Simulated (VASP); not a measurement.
## Si: single point with r2SCAN

The system is Si.

```
Si
1.0
     5.43100    0.00000    0.00000
     0.00000    5.43100    0.00000
     0.00000    0.00000    5.43100
Si
8
Cartesian
  0.0000 0.0000 0.0000
  1.3578 1.3578 1.3578
  0.0000 2.7155 2.7155
  1.3578 4.0732 4.0732
  2.7155 0.0000 2.7155
  4.0732 1.3578 4.0732
  2.7155 2.7155 0.0000
  4.0732 4.0732 1.3578
```

```yaml
Program: VASP 6.6.1
Task: single point
Functional: r2SCAN
Potentials_or_basis: VASP PAW PBE potentials, release 64 (Si)
Cutoff: 550 eV
k_mesh: 4 × 4 × 4
Occupations: gaussian, width 0.01 eV
Spin: no spin polarisation
```

The pressure is 0.5 GPa and the band gap on the k mesh is 0.81 eV.

Levels at points of the mesh, in eV from the valence-band top:
| k point | band 13 | band 14 | band 15 | band 16 | band 17 | band 18 | band 19 | band 20 |
| --- | --- | --- | --- | --- | --- | --- | --- | --- |
| (0.00, 0.00, 0.00) | -3.01 | 0.00 | 0.00 | 0.00 | 0.92 | 0.92 | 0.92 | 0.92 |
| (0.50, 0.00, 0.00) | -1.99 | -1.99 | -1.99 | -1.99 | 1.33 | 1.33 | 3.45 | 3.45 |
| (0.50, 0.50, 0.00) | -1.41 | -1.41 | -1.41 | -1.41 | 2.73 | 2.73 | 2.73 | 2.73 |
| (0.50, 0.50, 0.50) | -1.27 | -1.27 | -1.27 | -1.27 | 1.88 | 1.88 | 1.88 | 1.88 |

Wall time 99 s on 1 thread of Intel Xeon 8481C, with other jobs on the host, peak memory 0.28 GiB.

Caveat: the PAW data sets were made with another functional, which shifts forces and pressure a little. A k mesh can miss the band edges.
